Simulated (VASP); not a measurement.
# ZnSnN2 (P3m1) in VASP: further runs, part 2 of 2

VASP 6.6.1.

## Step 3: Single point, PBE

The input, INCAR:

```
  ALGO = Normal
  EDIFF = 1E-6
  ENCUT = 600
  GGA = PE
  GGA_COMPAT = False
  ISIF = 2
  ISMEAR = -1
  LASPH = True
  LCHARG = True
  LELF = True
  LREAL = False
  LVHAR = True
  LWAVE = False
  NBANDS = 26
  NELM = 120
  PREC = Accurate
  SIGMA = 0.5
```

The input, KPOINTS:

```
k-points
0
Gamma
  6 6 4
```

The input, POSCAR:

```
ZnSnN2
1.0
    3.3884683693      0.0000000000      0.0000000000
   -1.6942341847      2.9344996877      0.0000000000
    0.0000000000      0.0000000000      5.4645745202
Zn Sn N
1 1 2
Direct
    0.3333333333      0.6666666667     -0.0157691458
    0.6666666667      0.3333333333      0.5141018759
    0.3333333333      0.6666666667      0.3685336929
    0.6666666667      0.3333333333      0.8831335770
```

Potentials or basis: VASP PAW PBE potentials, release 64 (Zn, Sn_d, N).

Command:

```sh
$ cat potpaw_PBE.64/Zn/POTCAR potpaw_PBE.64/Sn_d/POTCAR potpaw_PBE.64/N/POTCAR > POTCAR
$ mpirun -np 1 vasp_std > vasp.out
```

OUTCAR:

```text
EDIFF = 1E-6
   ENCUT = 600
   GGA = PE
   ISIF = 2
   ISMEAR = -1
   LASPH = True
   LREAL = False
   NELM = 120
   PREC = Accurate

 ion  position               nearest neighbor table
   1  0.333  0.667  0.984-   4 2.03   4 2.03   4 2.03   3 2.10   2 3.23   2 3.23   2 3.23
   2  0.667  0.333  0.514-   4 2.02   3 2.11   3 2.11   3 2.11   1 3.23   1 3.23   1 3.23
   3  0.333  0.667  0.369-   1 2.10   2 2.11   2 2.11   2 2.11
   4  0.667  0.333  0.883-   2 2.02   1 2.03   1 2.03   1 2.03

  LATTYP: Found a hexagonal cell.
 ALAT       =     3.3884683693
 C/A-ratio  =     1.6126975154

  Lattice vectors:

 A1 = (   3.3884683693,   0.0000000000,   0.0000000000)
 A2 = (  -1.6942341847,   2.9344996877,   0.0000000000)
 A3 = (   0.0000000000,   0.0000000000,   5.4645745202)

Analysis of symmetry for initial positions (statically):
=====================================================================
 Subroutine PRICEL returns:
 Original cell was already a primitive cell.

 Routine SETGRP: Setting up the symmetry group for a
 hexagonal supercell.

 Subroutine GETGRP returns: Found  6 space group operations
 (whereof  6 operations were pure point group operations)
 out of a pool of 24 trial point group operations.

The static configuration has the point symmetry C_3v.

Analysis of symmetry for dynamics (positions and initial velocities):
=====================================================================
 Subroutine PRICEL returns:
 Original cell was already a primitive cell.

 Routine SETGRP: Setting up the symmetry group for a
 hexagonal supercell.

 Subroutine GETGRP returns: Found  6 space group operations
 (whereof  6 operations were pure point group operations)
 out of a pool of 24 trial point group operations.

The dynamic configuration has the point symmetry C_3v.

 Subroutine INISYM returns: Found  6 space group operations
 (whereof  6 operations are pure point group operations),
 and found     1 'primitive' translations

----------------------------------------------------------------------------------------

                                     Primitive cell

  volume of cell :      54.3368

  direct lattice vectors                    reciprocal lattice vectors
     3.388468369  0.000000000  0.000000000     0.295118588  0.170386796  0.000000000
    -1.694234185  2.934499688  0.000000000     0.000000000  0.340773592  0.000000000
     0.000000000  0.000000000  5.464574520     0.000000000  0.000000000  0.182996864

  length of vectors
     3.388468369  3.388468369  5.464574520     0.340773592  0.340773592  0.182996864

  position of ions in fractional coordinates (direct lattice)
     0.333333333  0.666666667  0.984230854
     0.666666667  0.333333333  0.514101876
     0.333333333  0.666666667  0.368533693
     0.666666667  0.333333333  0.883133577

  ion indices of the primitive-cell ions
   primitive index   ion index
                 1           1
                 2           2
                 3           3
                 4           4

----------------------------------------------------------------------------------------

 KPOINTS: k-points

Automatic generation of k-mesh.
 Grid dimensions read from file:
 generate k-points for:    6    6    4

 Generating k-lattice:

  Cartesian coordinates                     Fractional coordinates (reciprocal lattice)
     0.049186431  0.028397799  0.000000000     0.166666667  0.000000000  0.000000000
     0.000000000  0.056795599  0.000000000     0.000000000  0.166666667  0.000000000
     0.000000000  0.000000000  0.045749216     0.000000000  0.000000000  0.250000000

  Length of vectors
     0.056795599  0.056795599  0.045749216

  Shift w.r.t. Gamma in fractional coordinates (k-lattice)
     0.000000000  0.000000000  0.000000000

 Subroutine IBZKPT returns following result:
 ===========================================

 Found     24 irreducible k-points:

 Following reciprocal coordinates:
            Coordinates               Weight
  0.000000  0.000000  0.000000      1.000000
  0.166667  0.000000  0.000000      6.000000
  0.333333  0.000000  0.000000      6.000000
  0.500000  0.000000  0.000000      3.000000
  0.166667  0.166667  0.000000      6.000000
  0.333333  0.166667  0.000000     12.000000
[... 16 lines left out ...]
  0.333333  0.166667  0.500000     12.000000
  0.333333  0.333333  0.500000      2.000000
   k-points           NKPTS =     24   k-points in BZ     NKDIM =     24   number of bands    NBANDS=     26
   number of dos      NEDOS =    301   number of ions     NIONS =      4
   total plane-waves  NPLWV =  37632
   dimension x,y,z NGX =    28 NGY =   28 NGZ =   48
   dimension x,y,z NGXF=    56 NGYF=   56 NGZF=   96
   ions per type =               1   1   2
   NGX,Y,Z   is equivalent  to a cutoff of  13.74, 13.74, 14.60 a.u.
   NGXF,Y,Z  is equivalent  to a cutoff of  27.47, 27.47, 29.21 a.u.
 SYSTEM =  unknown system
   PREC   = accura    normal or accurate (medium, high low for compatibility)
   ISTART =      0    job   : 0-new  1-cont  2-samecut
   ICHARG =      2    charge: 1-file 2-atom 10-const
   ISPIN  =      1    spin polarized calculation?
   LNONCOLLINEAR =      F non collinear calculations
   LSORBIT =      F    spin-orbit coupling
   LASPH  =      T    aspherical Exc in radial PAW
   ENCUT  =  600.0 eV  44.10 Ry    6.64 a.u.   6.77  6.77 10.91*2*pi/ulx,y,z
   NELM   =    120;   NELMIN=  2; NELMDL= -5     # of ELM steps
   EDIFF  = 0.1E-05   stopping-criterion for ELM
   LREAL  =      F    real-space projection
   EDIFFG = 0.1E-04   stopping-criterion for IOM
   NSW    =      0    number of steps for IOM
   IBRION =     -1    ionic relax: 0-MD 1-quasi-New 2-CG
   NFREE  =      0    steps in history (QN), initial steepest desc. (CG)
   ISIF   =      2    stress and relaxation
   ISYM   =      2    0-nonsym 1-usesym 2-fastsym
   POTIM  = 0.5000    time-step for ionic-motion
   TEBEG  =    0.0;   TEEND  =   0.0 temperature during run
   PSTRESS=    0.0 pullay stress
   NELECT =      36.0000    total number of electrons
   NUPDOWN=      -1.0000    fix difference up-down
   EMIN   =  10.00;   EMAX   =-10.00  energy-range for DOS
   EFERMI =   0.00;   METHOD = LEGACY
   ISMEAR =    -1;   SIGMA  =   0.50  broadening in eV -4-tet -1-fermi 0-gaus
   EFERMI_NEDOS =   21; number of points for ismear=-14 and -15
   IALGO  =     38    algorithm
   IMIX   =      4    mixing-type and parameters
     AMIX     =   0.40;   BMIX     =  1.00
     AMIX_MAG =   1.60;   BMIX_MAG =  1.00
  volume/ion in A,a.u.               =      13.58        91.67
  Fermi-wavevector in a.u.,A,eV,Ry     =   1.427177  2.696973 27.712796  2.036833
  Thomas-Fermi vector in A             =   2.547374
   LORBIT       =      0    0 simple, 1 ext, 2 COOP (PROOUT), +10 PAW based schemes
   GGA     = PE    functional components
   LHFCALC =     F    Hartree Fock is set to
   AEXX    =    0.0000 exact exchange contribution
   IVDW    =     0    specifies the selected vdW correction
   LEPSILON=     F    determine dielectric tensor
   LRPA    =     F    only Hartree local field effects (RPA)
 non-spin polarized calculation
  energy-cutoff  :      600.00
  volume of cell :       54.34
 maximum number of plane-waves:      1824
 NGX is ok and might be reduce to    28
   NGX = 13   NGY = 13   NGZ = 21

 number of electron      36.0000002 magnetization

 Free energy of the ion-electron system (eV)
  ---------------------------------------------------
  ext. energy  EPLUGINS =         0.00000000
  ---------------------------------------------------
  free energy    TOTEN  =       -21.15111243 eV

  energy without entropy =      -20.68677586  energy(sigma->0) =      -20.91894415

 E-fermi :   6.4703     XC(G=0): -11.0385

 val. band max:        6.3400574359   @ k =   0.0000   0.0000   0.2500
 cond. band min:       6.7714677449   @ k =   0.1667   0.0000   0.0000
 fundamental gap:      0.4314103089
 Fermi energy:         6.4702591877

 k-point     1 :       0.0000    0.0000    0.0000
  band No.  band energies     occupation
      1     -15.9294      2.00000
      2     -15.8546      2.00000
      3     -15.8546      2.00000
      4     -15.6184      2.00000
      5     -15.6184      2.00000
      6     -10.6373      2.00000
[... 18 lines left out ...]
     25      16.9413      0.00000
     26      16.9413      0.00000
[... 644 lines left out ...]
      4     -15.6745      2.00000
      5     -15.6690      2.00000
      6      -8.2750      2.00000
[... 18 lines left out ...]
     25      17.2355      0.00000
     26      17.2418      0.00000

------------------------ aborting loop because EDIFF is reached ----------------------------------------

  FORCE on cell =-STRESS in cart. coord.  units (eV):
  Direction    XX          YY          ZZ          XY          YZ          ZX
  --------------------------------------------------------------------------------------
  -------------------------------------------------------------------------------------
  Total        1.8686777      1.8686777      2.6002952     -0.0000000     -0.0000000     -0.0000000
  in kB       55.0999411     55.0999411     76.6724574     -0.0000000     -0.0000000     -0.0000000
  external PRESSURE =      62.2907799 kB  Pullay stress =       0.0000000 kB

 VOLUME and BASIS-vectors are now :
 -----------------------------------------------------------------------------
  energy-cutoff  :      600.00
  volume of cell :       54.34
      direct lattice vectors                 reciprocal lattice vectors
     3.388468369  0.000000000  0.000000000     0.295118588  0.170386796  0.000000000
    -1.694234185  2.934499688  0.000000000     0.000000000  0.340773592  0.000000000
     0.000000000  0.000000000  5.464574520     0.000000000  0.000000000  0.182996864

 POSITION                                       TOTAL-FORCE (eV/Angst)
 -----------------------------------------------------------------------------------
     -0.00000      1.95633      5.37840        -0.000000      0.000000      0.185420
      1.69423      0.97817      2.80935        -0.000000      0.000000     -0.455409
     -0.00000      1.95633      2.01388         0.000000      0.000000     -0.182582
      1.69423      0.97817      4.82595         0.000000     -0.000000      0.452570
 -----------------------------------------------------------------------------------
    total drift:                               -0.000003      0.000002      0.000303

  FREE ENERGIE OF THE ION-ELECTRON SYSTEM (eV)
  ---------------------------------------------------
  free  energy   TOTEN  =       -21.1511124302 eV

  energy  without entropy=      -20.6867758635  energy(sigma->0) =      -20.91894415
```

Wall time 72 s (1 thread of Intel Xeon 8481C, shared host); peak memory 0.2 GiB.

What came out:

```
Free energy            : -21.1511 eV
Pressure               : 6.2 GPa
Largest force          : 0.455 eV/Å
Band gap on the k mesh : zero (filled and empty bands touch)
```

Forces on the atoms (eV/Å):
```
Zn   0.000  0.000  0.185
Sn   0.000  0.000 -0.455
N    0.000  0.000 -0.183
N    0.000  0.000  0.453
```

Caveat: the cell stands under pressure; so wide a smearing shifts energies and pressures; semilocal functionals underestimate gaps, and a narrow one can read as zero; spin-orbit coupling is left out, which moves the levels of the heavy elements.

The gap in the log of VASP goes by the Fermi energy; the results here count the filled bands.